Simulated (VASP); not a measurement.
Si2Mo: single point with PBE

Si2Mo:

```
Si Mo
1.0
    -1.54415    1.54415    3.93661
     1.54415   -1.54415    3.93661
     1.54415    1.54415   -3.93661
Si Mo
2 1
Direct
  0.33510 0.31045 0.97535
  0.66490 0.68955 0.02465
  0.00000 0.00000 0.00000
```

This cell differs from its parent crystal: atoms displaced along a vibrational mode, the cell strained.

```yaml
Program: VASP 6.6.1
Task: single point
Functional: PBE
Potentials_or_basis: VASP PAW PBE potentials, release 64 (Si, Mo_sv)
Cutoff: 520 eV
k_mesh: 18 × 18 × 18
Occupations: gaussian, width 0.15 eV
Spin: no spin polarisation
Dipole_correction: no
Further_INCAR_settings: ALGO = Normal; EDIFF = 1e-06; NBANDS = 18
```

- Pressure: 20.8 GPa
- Largest force: 1.120 eV/Å
- Band gap on the k mesh: zero (bands 11 and 12 overlap by 0.99 eV)

Forces in eV/Å, atoms in the order of the input:
```
Si   1.111  0.000 -0.138
Si  -1.111  0.000  0.138
Mo   0.000  0.000  0.000
```

Stress tensor (GPa, compression positive):
```
25.21  0.00 -1.77
 0.00 26.55  0.00
-1.77  0.00 10.68
```

Levels at points of the mesh, in eV from the Fermi level:
| k point | band 7 | band 8 | band 9 | band 10 | band 11 | band 12 | band 13 | band 14 | band 15 | band 16 |
| --- | --- | --- | --- | --- | --- | --- | --- | --- | --- | --- |
| (0.00, 0.00, 0.00) | -3.93 | -3.55 | -2.75 | -2.67 | 0.55 | 2.78 | 3.49 | 3.96 | 4.10 | 4.28 |
| (0.50, 0.00, 0.00) | -5.47 | -4.85 | -3.04 | -2.62 | -0.54 | 2.56 | 3.43 | 3.87 | 4.28 | 5.78 |
| (0.00, 0.50, 0.00) | -5.30 | -4.76 | -2.97 | -2.80 | -0.54 | 2.58 | 3.97 | 3.97 | 4.12 | 5.55 |
| (0.50, 0.00, 0.50) | -5.67 | -4.89 | -3.03 | -2.59 | -0.58 | 2.57 | 2.84 | 3.74 | 4.47 | 6.14 |
| (0.50, 0.50, 0.00) | -6.15 | -5.09 | -4.75 | -3.65 | -1.23 | 2.69 | 2.85 | 2.93 | 3.10 | 4.70 |
| (0.50, 0.50, 0.50) | -4.01 | -2.54 | -0.80 | -0.71 | -0.30 | -0.22 | 0.69 | 4.19 | 5.64 | 5.80 |

It took 26 min on 1 thread of Intel Xeon 8259CL, on a shared host, peak memory 1 GiB.

Caveat: the cell differs from its parent crystal (atoms displaced along a vibrational mode, the cell strained); the stress differs along the axes, from 11 to 27 GPa; forces of over 1 eV/Å act on the atoms, so gaps and moduli don't describe the material at rest.
